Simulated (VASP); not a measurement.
# V (Im-3m) in VASP: a series of runs

V is run at these levels: r2SCAN; tasks: single point.

Program: VASP 6.6.1. These are calculated values, not measurements. Logs are shortened: lines on timing, memory, paths and dates and some standing lists are left out, and cuts for length are marked.

### 1 The cell of the first run

Symmetry: Im-3m, No. 229, cubic system. Conventional cell: a = 2.984 Å, b = 2.984 Å, c = 2.984 Å, α = 90.00°, β = 90.00°, γ = 90.00°. V (site symmetry m-3m) has 14 V at 2.58 to 2.98 Å within 3.4 Å.

### 2 Single point, r2SCAN (13.28 Å³/atom)

Contents of POSCAR:

```
V
1.0
   -1.4917693464      1.4917693464      1.4917693464
    1.4917693464     -1.4917693464      1.4917693464
    1.4917693464      1.4917693464     -1.4917693464
V
1
Direct
    0.0000000000      0.0000000000      0.0000000000
```

Contents of INCAR.step1:

```
ALGO = Normal
EDIFF = 1E-4
ENCUT = 520
GGA = PE
ISMEAR = -1
LASPH = T
LCHARG = F
LREAL = F
LWAVE = T
NBANDS = 12
NELM = 60
PREC = Accurate
SIGMA = 0.1
```

Contents of INCAR.step2:

```
ALGO = Normal
EDIFF = 1E-6
ENCUT = 520
ISIF = 2
ISMEAR = -1
ISTART = 1
LASPH = T
LCHARG = F
LMIXTAU = T
LREAL = F
LWAVE = F
METAGGA = R2SCAN
NBANDS = 12
NELM = 60
PREC = Accurate
SIGMA = 0.1
```

Contents of KPOINTS:

```
k-points
0
Gamma
  24 24 24
```

Potentials or basis: VASP PAW PBE potentials, release 64 (V_sv).

Launch:

```bash
> cat potpaw_PBE.64/V_sv/POTCAR > POTCAR
> cp INCAR.step1 INCAR
> mpirun -np 1 vasp_std > vasp.out
> cp INCAR.step2 INCAR
> mpirun -np 1 vasp_std > vasp.out
```

OUTCAR:

```text
EDIFF = 1E-6
   ENCUT = 520
   ISIF = 2
   ISMEAR = -1
   ISTART = 1
   LASPH = T
   LREAL = F
   METAGGA = R2SCAN
   NELM = 60
   PREC = Accurate

 ion  position               nearest neighbor table
   1  0.000  0.000  0.000-

  LATTYP: Found a body centered cubic cell.
 ALAT       =     2.9835386928

  Lattice vectors:

 A1 = (  -1.4917693464,   1.4917693464,   1.4917693464)
 A2 = (   1.4917693464,  -1.4917693464,   1.4917693464)
 A3 = (   1.4917693464,   1.4917693464,  -1.4917693464)

Analysis of symmetry for initial positions (statically):
=====================================================================
 Subroutine PRICEL returns:
 Original cell was already a primitive cell.

 Routine SETGRP: Setting up the symmetry group for a
 body centered cubic supercell.

 Subroutine GETGRP returns: Found 48 space group operations
 (whereof 48 operations were pure point group operations)
 out of a pool of 48 trial point group operations.

The static configuration has the point symmetry O_h .

Analysis of symmetry for dynamics (positions and initial velocities):
=====================================================================
 Subroutine PRICEL returns:
 Original cell was already a primitive cell.

 Routine SETGRP: Setting up the symmetry group for a
 body centered cubic supercell.

 Subroutine GETGRP returns: Found 48 space group operations
 (whereof 48 operations were pure point group operations)
 out of a pool of 48 trial point group operations.

The dynamic configuration has the point symmetry O_h .

 Subroutine INISYM returns: Found 48 space group operations
 (whereof 48 operations are pure point group operations),
 and found     1 'primitive' translations

----------------------------------------------------------------------------------------

                                     Primitive cell

  volume of cell :      13.2790

  direct lattice vectors                    reciprocal lattice vectors
    -1.491769346  1.491769346  1.491769346     0.000000000  0.335172459  0.335172459
     1.491769346 -1.491769346  1.491769346     0.335172459  0.000000000  0.335172459
     1.491769346  1.491769346 -1.491769346     0.335172459  0.335172459  0.000000000

  length of vectors
     2.583820301  2.583820301  2.583820301     0.474005437  0.474005437  0.474005437

  position of ions in fractional coordinates (direct lattice)
     0.000000000  0.000000000  0.000000000

  ion indices of the primitive-cell ions
   primitive index   ion index
                 1           1

----------------------------------------------------------------------------------------

 KPOINTS: k-points

Automatic generation of k-mesh.
 Grid dimensions read from file:
 generate k-points for:   24   24   24

 Generating k-lattice:

  Cartesian coordinates                     Fractional coordinates (reciprocal lattice)
     0.000000000  0.013965519  0.013965519     0.041666667  0.000000000  0.000000000
     0.013965519  0.000000000  0.013965519     0.000000000  0.041666667  0.000000000
     0.013965519  0.013965519  0.000000000     0.000000000  0.000000000  0.041666667

  Length of vectors
     0.019750227  0.019750227  0.019750227

  Shift w.r.t. Gamma in fractional coordinates (k-lattice)
     0.000000000  0.000000000  0.000000000

 Subroutine IBZKPT returns following result:
 ===========================================

 Found    413 irreducible k-points:

 Following reciprocal coordinates:
            Coordinates               Weight
  0.000000  0.000000  0.000000      1.000000
  0.041667  0.000000  0.000000     12.000000
  0.083333  0.000000  0.000000     12.000000
  0.125000  0.000000  0.000000     12.000000
  0.166667  0.000000  0.000000     12.000000
  0.208333  0.000000  0.000000     12.000000
[... 16 lines left out ...]
  0.416667  0.041667  0.000000     48.000000
  0.458333  0.041667  0.000000     48.000000
 [... further k-points ...]
   k-points           NKPTS =    413   k-points in BZ     NKDIM =    413   number of bands    NBANDS=     12
   number of dos      NEDOS =    301   number of ions     NIONS =      1
   total plane-waves  NPLWV =   8000
   dimension x,y,z NGX =    20 NGY =   20 NGZ =   20
   dimension x,y,z NGXF=    40 NGYF=   40 NGZF=   40
   ions per type =               1
   NGX,Y,Z   is equivalent  to a cutoff of  12.87, 12.87, 12.87 a.u.
   NGXF,Y,Z  is equivalent  to a cutoff of  25.74, 25.74, 25.74 a.u.
 SYSTEM =  unknown system
   PREC   = accura    normal or accurate (medium, high low for compatibility)
   ISTART =      1    job   : 0-new  1-cont  2-samecut
   ICHARG =      0    charge: 1-file 2-atom 10-const
   ISPIN  =      1    spin polarized calculation?
   LNONCOLLINEAR =      F non collinear calculations
   LSORBIT =      F    spin-orbit coupling
   LASPH  =      T    aspherical Exc in radial PAW
   ENCUT  =  520.0 eV  38.22 Ry    6.18 a.u.   4.80  4.80  4.80*2*pi/ulx,y,z
   NELM   =     60;   NELMIN=  2; NELMDL=  0     # of ELM steps
   EDIFF  = 0.1E-05   stopping-criterion for ELM
   LREAL  =      F    real-space projection
   EDIFFG = 0.1E-04   stopping-criterion for IOM
   NSW    =      0    number of steps for IOM
   IBRION =     -1    ionic relax: 0-MD 1-quasi-New 2-CG
   NFREE  =      0    steps in history (QN), initial steepest desc. (CG)
   ISIF   =      2    stress and relaxation
   ISYM   =      2    0-nonsym 1-usesym 2-fastsym
   POTIM  = 0.5000    time-step for ionic-motion
   TEBEG  =    0.0;   TEEND  =   0.0 temperature during run
   PSTRESS=    0.0 pullay stress
   NELECT =      13.0000    total number of electrons
   NUPDOWN=      -1.0000    fix difference up-down
   EMIN   =  10.00;   EMAX   =-10.00  energy-range for DOS
   EFERMI =   0.00;   METHOD = LEGACY
   ISMEAR =    -1;   SIGMA  =   0.10  broadening in eV -4-tet -1-fermi 0-gaus
   EFERMI_NEDOS =   21; number of points for ismear=-14 and -15
   IALGO  =     38    algorithm
   IMIX   =      4    mixing-type and parameters
     AMIX     =   0.40;   BMIX     =  1.00
     AMIX_MAG =   1.60;   BMIX_MAG =  1.00
  volume/ion in A,a.u.               =      13.28        89.61
  Fermi-wavevector in a.u.,A,eV,Ry     =   1.625552  3.071848 35.952309  2.642420
  Thomas-Fermi vector in A             =   2.718657
   LORBIT       =      0    0 simple, 1 ext, 2 COOP (PROOUT), +10 PAW based schemes
   METAGGA = R2SCAN    functional components
   LHFCALC =     F    Hartree Fock is set to
   AEXX    =    0.0000 exact exchange contribution
   IVDW    =     0    specifies the selected vdW correction
   LEPSILON=     F    determine dielectric tensor
   LRPA    =     F    only Hartree local field effects (RPA)
 non-spin polarized calculation
  energy-cutoff  :      520.00
  volume of cell :       13.28
 maximum number of plane-waves:       372
   NGX =  9   NGY =  9   NGZ =  9

 number of electron      12.9999992 magnetization

 Free energy of the ion-electron system (eV)
  ---------------------------------------------------
  ext. energy  EPLUGINS =         0.00000000
  ---------------------------------------------------
  free energy    TOTEN  =       -14.15586934 eV

  energy without entropy =      -14.10259186  energy(sigma->0) =      -14.12923060

 E-fermi :   9.8613     XC(G=0): -14.1525

 val. band max:        9.8588240085   @ k =   0.1250   0.0833   0.0000
 cond. band min:       9.8633918065   @ k =  -0.1667   0.2500   0.0833
 fundamental gap:      0.0045677980
 Fermi energy:         9.8613062724

 k-point     1 :       0.0000    0.0000    0.0000
  band No.  band energies     occupation
      1     -56.4524      2.00000
      2     -28.5793      2.00000
      3     -28.5793      2.00000
      4     -28.5793      2.00000
      5       2.7506      2.00000
      6      10.3326      0.01780
      7      10.3326      0.01779
      8      10.3326      0.01779
      9      12.5533      0.00000
     10      12.5533      0.00000
     11      31.1961      0.00000
     12      31.1961      0.00000

 k-point     2 :       0.0417    0.0000    0.0000
  band No.  band energies     occupation
      1     -56.4487      2.00000
      2     -28.5968      2.00000
      3     -28.5846      2.00000
      4     -28.5794      2.00000
      5       2.8254      2.00000
      6      10.2998      0.02461
      7      10.3256      0.01908
      8      10.3853      0.01054
      9      12.5139      0.00000
     10      12.5551      0.00000
     11      31.0664      0.00000
     12      31.1891      0.00000

 k-point     3 :       0.0833    0.0000    0.0000
  band No.  band energies     occupation
      1     -56.4379      2.00000
      2     -28.6480      2.00000
      3     -28.5999      2.00000
      4     -28.5798      2.00000
      5       3.0468      2.00000
      6      10.2048      0.06242
      7      10.2985      0.02494
      8      10.5418      0.00222
      9      12.4109      0.00000
     10      12.5611      0.00000
     11      30.6784      0.00000
     12      31.1366      0.00000
[... 286 lines left out ...]
 k-point    23 :       0.4167    0.0417    0.0000
  band No.  band energies     occupation
      1     -56.2407      2.00000
      2     -29.5197      2.00000
      3     -28.8745      2.00000
      4     -28.5941      2.00000
      5       6.4855      2.00000
      6       8.7317      1.99998
      7      10.8912      0.00007
      8      12.5057      0.00000
      9      12.9785      0.00000
     10      14.1232      0.00000
     11      21.2247      0.00000
     12      26.6036      0.00000

 k-point    24 :       0.4583    0.0417    0.0000
  band No.  band energies     occupation
      1     -56.2333      2.00000
      2     -29.5508      2.00000
      3     -28.8848      2.00000
      4     -28.5945      2.00000
      5       6.4995      2.00000
      6       8.6832      1.99998
      7      11.1942      0.00000
      8      12.5168      0.00000
      9      13.0236      0.00000
     10      14.3065      0.00000
     11      20.6935      0.00000
     12      26.4228      0.00000

 [... further k-points ...]
[... 5 lines left out ...]
  --------------------------------------------------------------------------------------
  -------------------------------------------------------------------------------------
  Total        0.0631387      0.0631387      0.0631387     -0.0000000     -0.0000000      0.0000000
  in kB        7.6180080      7.6180080      7.6180080     -0.0000000     -0.0000000      0.0000000
  external PRESSURE =       7.6180080 kB  Pullay stress =       0.0000000 kB

 VOLUME and BASIS-vectors are now :
 -----------------------------------------------------------------------------
  energy-cutoff  :      520.00
  volume of cell :       13.28
      direct lattice vectors                 reciprocal lattice vectors
    -1.491769346  1.491769346  1.491769346     0.000000000  0.335172459  0.335172459
     1.491769346 -1.491769346  1.491769346     0.335172459  0.000000000  0.335172459
     1.491769346  1.491769346 -1.491769346     0.335172459  0.335172459  0.000000000

 POSITION                                       TOTAL-FORCE (eV/Angst)
 -----------------------------------------------------------------------------------
      0.00000      0.00000      0.00000        -0.000000     -0.000000     -0.000000
 -----------------------------------------------------------------------------------
    total drift:                                0.000000     -0.000000      0.000000

  FREE ENERGIE OF THE ION-ELECTRON SYSTEM (eV)
  ---------------------------------------------------
  free  energy   TOTEN  =       -14.1558693378 eV

  energy  without entropy=      -14.1025918566  energy(sigma->0) =      -14.12923060
```

Wall time 2.8 min (1 thread of Intel Xeon 8481C, shared host); peak memory 0.18 GiB.

What came out:

| Property | Result |
| --- | --- |
| Free energy | -14.1559 eV |
| Pressure | 0.8 GPa |
| Band gap on the k mesh | zero (an odd number of electrons rules out a gap without spin polarisation) |

Levels at points of the mesh, in eV from the Fermi level:
| k point | band 4 | band 5 | band 6 | band 7 | band 8 | band 9 | band 10 | band 11 |
| --- | --- | --- | --- | --- | --- | --- | --- | --- |
| (0.00, 0.00, 0.00) | -38.44 | -7.11 | 0.47 | 0.47 | 0.47 | 2.69 | 2.69 | 21.33 |
| (0.50, 0.00, 0.00) | -38.45 | -3.41 | -1.19 | 1.55 | 2.67 | 3.08 | 4.35 | 10.77 |
| (0.50, 0.50, 0.50) | -39.10 | -3.19 | -3.19 | 3.94 | 3.94 | 3.94 | 10.76 | 10.76 |

Caveat: the PAW data sets were made with another functional, which shifts forces and pressure a little.

### 3 Single point, r2SCAN (13.81 Å³/atom)

This run uses another cell than the first one, of 13.81 Å³/atom.

Contents of POSCAR:

```
V
1.0
   -1.5114001417      1.5114001417      1.5114001417
    1.5114001417     -1.5114001417      1.5114001417
    1.5114001417      1.5114001417     -1.5114001417
V
1
Direct
    0.0000000000      0.0000000000      0.0000000000
```

INCAR.step1, as its differences from that of step 2:

```diff
@@ -10,3 +10,3 @@
 NBANDS = 12
-NELM = 60
+NELM = 80
 PREC = Accurate
```

INCAR.step2, as its differences from that of step 2:

```diff
@@ -13,3 +13,3 @@
 NBANDS = 12
-NELM = 60
+NELM = 80
 PREC = Accurate
```

KPOINTS is that of step 2.

Potentials or basis: VASP PAW PBE potentials, release 64 (V_sv).

Launch:

```bash
> cat potpaw_PBE.64/V_sv/POTCAR > POTCAR
> cp INCAR.step1 INCAR
> mpirun -np 1 vasp_std > vasp.out
> cp INCAR.step2 INCAR
> mpirun -np 1 vasp_std > vasp.out
```

Wall time 2.8 min (1 thread of Intel Xeon 8481C, shared host); peak memory 0.18 GiB.

Results (log left out):

* Free energy: -14.1465 eV
* Pressure: -6.4 GPa
* Band gap on the k mesh: zero (an odd number of electrons rules out a gap without spin polarisation)

Levels at points of the mesh, in eV from the Fermi level:
```
           k point  band 5  band 6  band 7  band 8  band 9  band 10
(0.00, 0.00, 0.00)   -7.02    0.46    0.46    0.46    2.58     2.58
(0.50, 0.00, 0.00)   -3.27   -1.11    1.40    2.55    2.94     4.13
(0.50, 0.50, 0.50)   -3.00   -3.00    3.75    3.75    3.75    10.38
```

Caveat: the cell stands under tension; the PAW data sets were made with another functional, which shifts forces and pressure a little.

(Part 1 of 2 ends here.)
